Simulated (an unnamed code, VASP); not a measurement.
Two plane-wave programs on CsCl

```
Cs Cl
1.0
     4.26715    0.00000    0.00000
     0.00000    4.26715    0.00000
     0.00000    0.00000    4.26715
Cs Cl
1 1
Direct
  0.00000 0.00000 0.00000
  0.50000 0.50000 0.50000
```

Alike in both runs: task single point; functional PBEsol; k mesh 6 × 6 × 6; occupations gaussian, width 0.02 eV; no spin polarisation.

```csv
,VASP,unnamed code
version,VASP 6.6.1,unnamed code
potentials or method,"VASP PAW PBE potentials, release 64 (Cs_sv, Cl), cutoff 500 eV","scalar-relativistic, plane waves, PAW"
valence electrons in the cell,16,16
```

```tsv
	VASP	unnamed code	unnamed code less VASP
gap on the k mesh at the Fermi level (eV)	4.63	4.64	+0.008
least direct gap on the mesh (eV)	4.63	4.64	+0.008
pressure (GPa)	-1.8	-1.8	-0.01
```

VASP's potentials were made for PBE, not for PBEsol.

Neither program's run includes spin-orbit coupling.

Time and hardware:

- unnamed code: 2.6 s of wall time on 1 thread (processor not recorded), started by `dft run input.yaml --threads 1 --pin off --max-ram 1331MiB --backend cpu --events-out ev --progress --plain --runs-dir out`.

Each run was timed once on a shared host, so it is rough. A run may also have computed things that aren't shown. The unnamed code was a development build.
